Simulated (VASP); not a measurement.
# H2 in VASP: relaxation of the atoms with PBE

Aim: the relaxation of the atoms of H2 with PBE.

Everything below comes from runs of VASP 6.6.1. Logs are shortened: lines on timing, memory, paths and dates and some standing lists are left out, and cuts for length are marked.

## Step 1: The cell of the first run

The cell holds a molecule in a box, 2 atoms: a = 14.000 Å, b = 14.500 Å, c = 15.000 Å, α = 90.00°, β = 90.00°, γ = 90.00°.

## Step 2: Relaxation of the atoms, PBE

The input, INCAR:

```
SYSTEM = H
ALGO = Normal
EDIFF = 1E-7
EDIFFG = -0.01
ENCUT = 450
GGA = PE
GGA_COMPAT = .FALSE.
IBRION = 2
ISIF = 2
ISMEAR = 0
ISYM = 0
LASPH = .TRUE.
LCHARG = .FALSE.
LREAL = .FALSE.
LWAVE = .FALSE.
NELM = 120
NELMDL = -8
NELMIN = 4
NSW = 100
PREC = Accurate
SIGMA = 0.005
```

The input, KPOINTS:

```
k-points
0
G
  1 1 1
  0 0 0
```

The input, POSCAR:

```
H
1.0
   14.0000000000      0.0000000000      0.0000000000
    0.0000000000     14.5000000000      0.0000000000
    0.0000000000      0.0000000000     15.0000000000
H
2
Direct
    0.4741776121      0.4994906331      0.5005911223
    0.5258223879      0.5005093669      0.4994088777
```

Potentials or basis: VASP PAW PBE potentials, release 64 (H).

Run with:

```console
> cat potpaw_PBE.64/H/POTCAR > POTCAR
> mpirun -np 1 vasp_gam > vasp.out
```

OUTCAR:

```text
SYSTEM = H
   EDIFF = 1E-7
   EDIFFG = -0.01
   ENCUT = 450
   GGA = PE
   IBRION = 2
   ISIF = 2
   ISMEAR = 0
   ISYM = 0
   LASPH = .TRUE.
   LREAL = .FALSE.
   NELM = 120
   NELMDL = -8
   NELMIN = 4
   NSW = 100
   PREC = Accurate

 ion  position               nearest neighbor table
   1  0.474  0.499  0.501-   2 0.72
   2  0.526  0.501  0.499-   1 0.72

IMPORTANT INFORMATION: All symmetrisations will be switched off!
NOSYMM: (Re-)initialisation of all symmetry stuff for point group C_1.

----------------------------------------------------------------------------------------

                                     Primitive cell

  volume of cell :    3045.0000

  direct lattice vectors                    reciprocal lattice vectors
    14.000000000  0.000000000  0.000000000     0.071428571  0.000000000  0.000000000
     0.000000000 14.500000000  0.000000000     0.000000000  0.068965517  0.000000000
     0.000000000  0.000000000 15.000000000     0.000000000  0.000000000  0.066666667

  length of vectors
    14.000000000 14.500000000 15.000000000     0.071428571  0.068965517  0.066666667

  position of ions in fractional coordinates (direct lattice)
     0.474177612  0.499490633  0.500591122
     0.525822388  0.500509367  0.499408878

  ion indices of the primitive-cell ions
   primitive index   ion index
                 1           1
                 2           2

----------------------------------------------------------------------------------------

 KPOINTS: k-points

Automatic generation of k-mesh.
 Grid dimensions read from file:
 generate k-points for:    1    1    1

 Generating k-lattice:

  Cartesian coordinates                     Fractional coordinates (reciprocal lattice)
     0.071428571  0.000000000  0.000000000     1.000000000  0.000000000  0.000000000
     0.000000000  0.068965517  0.000000000     0.000000000  1.000000000  0.000000000
     0.000000000  0.000000000  0.066666667     0.000000000  0.000000000  1.000000000

  Length of vectors
     0.071428571  0.068965517  0.066666667

  Shift w.r.t. Gamma in fractional coordinates (k-lattice)
     0.000000000  0.000000000  0.000000000

 Subroutine IBZKPT returns following result:
 ===========================================

 Found      1 irreducible k-points:

[... 20 lines left out ...]
   NELM   =    120;   NELMIN=  4; NELMDL= -8     # of ELM steps
   EDIFF  = 0.1E-06   stopping-criterion for ELM
   LREAL  =      F    real-space projection
   EDIFFG = -.1E-01   stopping-criterion for IOM
   NSW    =    100    number of steps for IOM
   IBRION =      2    ionic relax: 0-MD 1-quasi-New 2-CG
   NFREE  =      1    steps in history (QN), initial steepest desc. (CG)
   ISIF   =      2    stress and relaxation
   ISYM   =      0    0-nonsym 1-usesym 2-fastsym
   POTIM  = 0.5000    time-step for ionic-motion
   TEBEG  =    0.0;   TEEND  =   0.0 temperature during run
   PSTRESS=    0.0 pullay stress
   NELECT =       2.0000    total number of electrons
   NUPDOWN=      -1.0000    fix difference up-down
   EMIN   =  10.00;   EMAX   =-10.00  energy-range for DOS
   EFERMI =   0.00;   METHOD = LEGACY
   ISMEAR =     0;   SIGMA  =   0.01  broadening in eV -4-tet -1-fermi 0-gaus
   EFERMI_NEDOS =   21; number of points for ismear=-14 and -15
   IALGO  =     38    algorithm
   IMIX   =      4    mixing-type and parameters
     AMIX     =   0.40;   BMIX     =  1.00
     AMIX_MAG =   1.60;   BMIX_MAG =  1.00
  volume/ion in A,a.u.               =    1522.50     10274.34
  Fermi-wavevector in a.u.,A,eV,Ry     =   0.142306  0.268919  0.275531  0.020251
  Thomas-Fermi vector in A             =   0.804387
   LORBIT       =      0    0 simple, 1 ext, 2 COOP (PROOUT), +10 PAW based schemes
   GGA     = PE    functional components
   LHFCALC =     F    Hartree Fock is set to
   AEXX    =    0.0000 exact exchange contribution
   IVDW    =     0    specifies the selected vdW correction
   LEPSILON=     F    determine dielectric tensor
   LRPA    =     F    only Hartree local field effects (RPA)
 conjugate gradient relaxation of ions
 non-spin polarized calculation
 Gauss-broadening in eV      SIGMA  =   0.01
  energy-cutoff  :      450.00
  volume of cell :     3045.00
 maximum number of plane-waves:     33027
 NGX is ok and might be reduce to    98

--------------------------------------- Ionic step        1  -------------------------------------------

 number of electron       2.0000004 magnetization

 Free energy of the ion-electron system (eV)
  ---------------------------------------------------
  ext. energy  EPLUGINS =         0.00000000
  ---------------------------------------------------
  free energy    TOTEN  =        -6.75456605 eV

  energy without entropy =       -6.75456605  energy(sigma->0) =       -6.75456605

------------------------ aborting loop because EDIFF is reached ----------------------------------------

  FORCE on cell =-STRESS in cart. coord.  units (eV):
  Direction    XX          YY          ZZ          XY          YZ          ZX
  --------------------------------------------------------------------------------------
  -------------------------------------------------------------------------------------
  Total        0.6383078     -0.0691105     -0.0688334      0.0144550     -0.0003466     -0.0173560
  in kB        0.3358563     -0.0363636     -0.0362178      0.0076057     -0.0001824     -0.0091322
  external PRESSURE =       0.0877583 kB  Pullay stress =       0.0000000 kB
[... 23 lines left out ...]
--------------------------------------- Ionic step        2  -------------------------------------------

 number of electron       2.0000001 magnetization

 E-fermi :  -9.9810     XC(G=0):  -0.1503

 val. band max:      -10.0047366911   @ k =   0.0000   0.0000   0.0000
 cond. band min:      -0.0915421272   @ k =   0.0000   0.0000   0.0000
 fundamental gap:      9.9131945639
 Fermi energy:        -9.9809967783

 k-point     1 :       0.0000    0.0000    0.0000
  band No.  band energies     occupation
      1     -10.0047      2.00000
      2      -0.0915      0.00000
      3       0.0235      0.00000
      4       0.4842      0.00000
      5       0.5463      0.00000
[... 33 lines left out ...]
--------------------------------------- Ionic step        3  -------------------------------------------

 number of electron       2.0000002 magnetization

 Free energy of the ion-electron system (eV)
  ---------------------------------------------------
  ext. energy  EPLUGINS =         0.00000000
  ---------------------------------------------------
  free energy    TOTEN  =        -6.76770494 eV

  energy without entropy =       -6.76770494  energy(sigma->0) =       -6.76770494

 E-fermi : -10.2984     XC(G=0):  -0.1357

 val. band max:      -10.3228695511   @ k =   0.0000   0.0000   0.0000
 cond. band min:      -0.0790859499   @ k =   0.0000   0.0000   0.0000
 fundamental gap:     10.2437836013
 Fermi energy:       -10.2984247710

 k-point     1 :       0.0000    0.0000    0.0000
  band No.  band energies     occupation
      1     -10.3229      2.00000
      2      -0.0791      0.00000
      3       0.2305      0.00000
      4       0.5073      0.00000
      5       0.5415      0.00000
[... 27 lines left out ...]
  FREE ENERGIE OF THE ION-ELECTRON SYSTEM (eV)
  ---------------------------------------------------
  free  energy   TOTEN  =        -6.7677049392 eV

  energy  without entropy=       -6.7677049392  energy(sigma->0) =       -6.76770494

 reached required accuracy - stopping structural energy minimisation
```

OSZICAR:

```text
N       E                     dE             d eps       ncg     rms          rms(c)
DAV:   1     0.552558671826E+01    0.55256E+01   -0.55135E+02    10   0.211E+02
DAV:   2    -0.706292849064E+01   -0.12589E+02   -0.12589E+02    15   0.416E+01
DAV:   3    -0.749732719460E+01   -0.43440E+00   -0.43440E+00    20   0.193E+01
[... 47 lines left out ...]
DAV:  10    -0.676770331593E+01   -0.59900E-05   -0.22432E-07    15   0.186E-03    0.757E-05
DAV:  11    -0.676770461593E+01   -0.13000E-05   -0.16978E-08    15   0.597E-04    0.194E-04
DAV:  12    -0.676770479030E+01   -0.17437E-06   -0.40534E-09    20   0.289E-04    0.537E-05
DAV:  13    -0.676770491099E+01   -0.12069E-06   -0.42579E-10    10   0.110E-04    0.141E-05
DAV:  14    -0.676770493919E+01   -0.28193E-07   -0.76561E-11    10   0.566E-05
   3 F= -.67677049E+01 E0= -.67677049E+01  d E =-.131389E-01
```

It took 6 min on 1 thread of Intel Xeon 8481C, shared host; peak memory 1.4 GiB.

What came out:

* Free energy: -6.7677 eV
* Energy gained by relaxing: 6.6 meV/atom
* Ionic steps: 3
* Largest force after relaxing: 0.009 eV/Å
* Gap between the frontier levels: 10.24 eV

Forces on the atoms (eV/Å):
```
H    0.009  0.000  0.000
H   -0.009  0.000  0.000
```

Step by step:
```
step  energy change (eV)  largest force (eV/Å)  pressure (GPa)
   1              0.0000                1.0067            0.01
   2              0.0599                1.9352           -0.03
   3             -0.0131                0.0089            0.00
```

Final structure:
```
H
1.0
    14.00000    0.00000    0.00000
     0.00000   14.50000    0.00000
     0.00000    0.00000   15.00000
H
2
Direct
  0.47321 0.49947 0.50061
  0.52679 0.50053 0.49939
```

Levels at points of the mesh, in eV from the valence-band top:
| k point | band 1 | band 2 | band 3 | band 4 | band 5 |
| --- | --- | --- | --- | --- | --- |
| (0.00, 0.00, 0.00) | 0.00 | 10.24 | 10.55 | 10.83 | 10.86 |
